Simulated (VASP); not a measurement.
Wanted: the native input for a VASP 6.6.1 run.

```
Task                   : single point
Functional             : PBE
Potentials or basis    : VASP PAW PBE potentials, release 64 (Ta_pv)
Cutoff                 : 400 eV
k mesh                 : 5 × 5 × 1
Occupations            : gaussian, width 0.1 eV
Spin                   : no spin polarisation
Dipole correction      : yes
Further INCAR settings : ALGO = Normal; EDIFF = 1e-06; NBANDS = 78; NELMDL = -8
```

The structure of Ta lies in POSCAR:

```
Ta
1.0
    5.7483122763      0.0000000000      0.0000000000
   -1.9161040921      5.4195607880      0.0000000000
    0.0000000000      0.0000000000     21.5270921065
Ta
12
Direct
    0.2500000000      0.2500000000      0.1858123698
    0.2500000000      0.7500000000      0.1858123698
    0.7500000000      0.2500000000      0.1858123698
    0.7500000000      0.7500000000      0.1858123698
    0.0000000000      0.0000000000      0.2909752139
    0.0000000000      0.5000000000      0.2909752139
    0.5000000000      0.0000000000      0.2909752139
    0.5000000000      0.5000000000      0.2909752139
    0.2500000000      0.2500000000      0.3961097980
    0.2500000000      0.7500000000      0.3961097980
    0.7500000000      0.2500000000      0.3961097980
    0.7500000000      0.7500000000      0.3961097980
```

One way to write it, as run:

INCAR

```
SYSTEM = Ta
PREC = Accurate
ENCUT = 400
EDIFF = 1E-6
ISMEAR = 0
SIGMA = 0.1
LREAL = .FALSE.
LASPH = .TRUE.
NELM = 120
ALGO = Normal
ISIF = 2
LWAVE = .FALSE.
LCHARG = .TRUE.
LDIPOL = .TRUE.
IDIPOL = 3
DIPOL = 0.5 0.5 0.291
GGA = PE
LELF = .TRUE.
LVHAR = .TRUE.
LVACPOTAV = .TRUE.
NBANDS = 78
GGA_COMPAT = .FALSE.
NELMDL = -8
```

KPOINTS

```
regular mesh
0
G
  5 5 1
  0 0 0
```

Potentials or basis: VASP PAW PBE potentials, release 64 (Ta_pv).

The run is started by

```bash
$ cat potpaw_PBE.64/Ta_pv/POTCAR > POTCAR
$ mpirun -np 1 vasp_std > vasp.out
```

It gave:

```
Largest force          : 0.060 eV/Å
Band gap on the k mesh : zero (bands 66 and 67 overlap by 0.75 eV)
```

Caveat: spin-orbit coupling is left out, which moves the levels of the heavy elements.

It took 22 min on 1 thread of Oxide Virtual Turin-like Processor (shared host), peak memory 0.53 GiB.
